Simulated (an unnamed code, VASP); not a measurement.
## Zn6O in VASP and in the unnamed code

```
Zn O
1.0
     2.54974    1.47210    4.47091
    -2.54974    1.47210    4.47091
     0.00000   -2.94419    4.47091
Zn O
6 1
Direct
  0.26735 0.92016 0.55000
  0.55000 0.26735 0.92016
  0.07984 0.45000 0.73265
  0.45000 0.73265 0.07984
  0.73265 0.07984 0.45000
  0.92016 0.55000 0.26735
  0.00000 0.00000 0.00000
```

Change from the starting cell: species swapped into the TeF6 type (R-3, No. 148).

Alike in both runs: task relaxation of cell and atoms; functional PBE; k mesh 6 × 6 × 6; occupations gaussian, width 0.1 eV; no spin polarisation.

|  | VASP | unnamed code |
| --- | --- | --- |
| version | VASP 6.6.1 | unnamed code |
| potentials or method | VASP PAW PBE potentials, release 64 (Zn, O) | scalar-relativistic, plane waves, PAW |
| plane-wave cutoff (eV) | 600 | 420 |
| valence electrons in the cell | 78 | 78 |

```csv
,VASP,unnamed code,unnamed code less VASP
"gap on the k mesh at the Fermi level, each at its own relaxed structure (eV)",none,none,-
relaxed volume (Å³/atom),14.49,14.44,-0.045
relaxed length of the cell vector where the two differ most in proportion (Å),5.365,5.354,-0.0108
```

A gap of «none» marks a metal or a gap that the smearing closes.

Time and hardware:

|  | VASP | unnamed code |
| --- | --- | --- |
| wall time | not given | 57 s |
| run on | 1 core | 1 thread |
| processor | Intel Xeon 8259CL | Arm Neoverse V2 |
| launch command | `mpirun -np 1 vasp_std > vasp.out` | `dft run input.yaml --threads 1 --pin off --max-ram 2560MiB --backend cpu --events-out ev --progress --plain --runs-dir out` |

Each run was timed once on a shared host, so it is rough. The unnamed code's time covers its whole relaxation, of 4 steps. The unnamed code was a development build. These times show the scale of the cost.
